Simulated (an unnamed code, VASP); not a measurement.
**Ca8CO: VASP beside the unnamed code**

```
CELL_PARAMETERS angstrom
7.81324 0.00000 0.00000
0.00000 7.81324 0.00000
0.00000 0.00000 20.60939
ATOMIC_POSITIONS crystal
Ca 0.25000 0.25000 0.19409
Ca 0.25000 0.75000 0.19409
Ca 0.75000 0.25000 0.19409
Ca 0.75000 0.75000 0.19409
Ca 0.00000 0.00000 0.32070
Ca 0.00000 0.50000 0.32070
Ca 0.50000 0.00000 0.32070
Ca 0.50000 0.50000 0.32070
C 0.18345 0.75000 0.37504
O 0.31655 0.75000 0.37504
```

Alike in both runs: task single point; functional PBE; k mesh 4 × 4 × 1; occupations gaussian, width 0.1 eV; no spin polarisation.

|  | VASP | unnamed code |
| --- | --- | --- |
| version | VASP 6.6.1 | unnamed code |
| potentials or method | VASP PAW PBE potentials, release 64 (Ca_sv, C, O) | scalar-relativistic, plane waves, PAW |
| plane-wave cutoff (eV) | 520 | 420 |
| valence electrons in the cell | 90 | 90 |

```tsv
	VASP	unnamed code	unnamed code less VASP
gap on the k mesh at the Fermi level (eV)	none	none	-
rms of the force components (eV/Å)	6.157	5.683	-0.4744
```

Atom by atom the forces differ by 0.475 eV/Å (rms over components). A gap of «none» marks a metal or a gap that the smearing closes.

Noted on VASP's run: the standard files for N, O and F lose accuracy on very short bonds.

Cost of the runs:

|  | VASP | unnamed code |
| --- | --- | --- |
| wall time | not given | 27 s |
| run on | 1 core | 4 threads |
| processor | Intel Xeon 6975P-C (Granite Rapids) | Intel Xeon Platinum 8375C (Ice Lake) |
| launch command | `mpirun -np 1 vasp_std > vasp.out` | `dft run input.yaml --threads 4 --pin off --max-ram 12288MiB --backend cpu --events-out ev --progress --plain --runs-dir out` |

Each run was timed once on a shared host, so it is rough. A time includes anything else that the run computed. The unnamed code was a development build.
